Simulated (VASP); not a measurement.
Wanted: the native input for a VASP 6.6.1 run.

```yaml
Task: electric field gradients
Functional: r2SCAN
Potentials_or_basis: VASP PAW PBE potentials, release 64 (Sc_sv, Pt_sv_GW)
Cutoff: 470 eV
k_mesh: 8 × 8 × 8
Occupations: fermi-dirac, width 0.03 eV
Spin: no spin polarisation
Dipole_correction: no
Further_INCAR_settings: ALGO = Normal; EDIFF = 1e-08; NBANDS = 40
```

ScPt3:

```
CELL_PARAMETERS angstrom
3.98424 0.00000 0.00000
0.00000 3.98424 0.00000
0.00000 0.00000 3.98424
ATOMIC_POSITIONS crystal
Sc 0.00000 0.00000 0.00000
Pt 0.50000 0.50000 0.00000
Pt 0.50000 0.00000 0.50000
Pt 0.00000 0.50000 0.50000
```

These files were run (other wordings do the same):

POSCAR

```
ScPt3
1.0
    3.9842364800      0.0000000000      0.0000000000
    0.0000000000      3.9842364800      0.0000000000
    0.0000000000      0.0000000000      3.9842364800
Sc Pt
1 3
Direct
    0.0000000000      0.0000000000      0.0000000000
    0.5000000000      0.5000000000      0.0000000000
    0.5000000000      0.0000000000      0.5000000000
    0.0000000000      0.5000000000      0.5000000000
```

INCAR.step1

```
  PREC = Accurate
  ENCUT = 470
  ISMEAR = -1
  SIGMA = 0.03
  LREAL = F
  LASPH = T
  NELM = 120
  NBANDS = 40
  GGA = PE
  ALGO = Normal
  EDIFF = 1E-5
  LWAVE = T
  LCHARG = F
  GGA_COMPAT = F
```

INCAR.step2

```
  PREC = Accurate
  ENCUT = 470
  EDIFF = 1E-8
  ISMEAR = -1
  SIGMA = 0.03
  LREAL = F
  LASPH = T
  NELM = 120
  ALGO = Normal
  ISIF = 2
  LWAVE = F
  LCHARG = F
  METAGGA = R2SCAN
  LMIXTAU = T
  LEFG = T
  NBANDS = 40
  ISTART = 1
  GGA_COMPAT = F
```

KPOINTS

```
regular mesh
0
Gamma
  8 8 8
```

Potentials or basis: VASP PAW PBE potentials, release 64 (Sc_sv, Pt_sv_GW).

Launch:

```console
$ cat potpaw_PBE.64/Sc_sv/POTCAR potpaw_PBE.64/Pt_sv_GW/POTCAR > POTCAR
$ cp INCAR.step1 INCAR
$ mpirun -np 1 vasp_std > vasp.out
$ cp INCAR.step2 INCAR
$ mpirun -np 1 vasp_std > vasp.out
```

It gave:

```
Pressure                                : -2.7 GPa
Band gap on the k mesh                  : zero (an odd number of electrons rules out a gap without spin polarisation)
Largest electric field gradient by atom : Sc +0.0; Pt -104.9 V/Å²
```

Caveat: without QUAD_EFG the Cq values of the log hold for a quadrupole moment of 1 mb, not for the nuclei; the PAW data sets were made with another functional, which shifts forces and pressure a little; spin-orbit coupling is left out, which moves the levels of the heavy elements.

Run time: 5.1 min on 1 thread of AMD EPYC 7R13 Processor (Zen 3), on a shared host, peak memory 0.19 GiB.
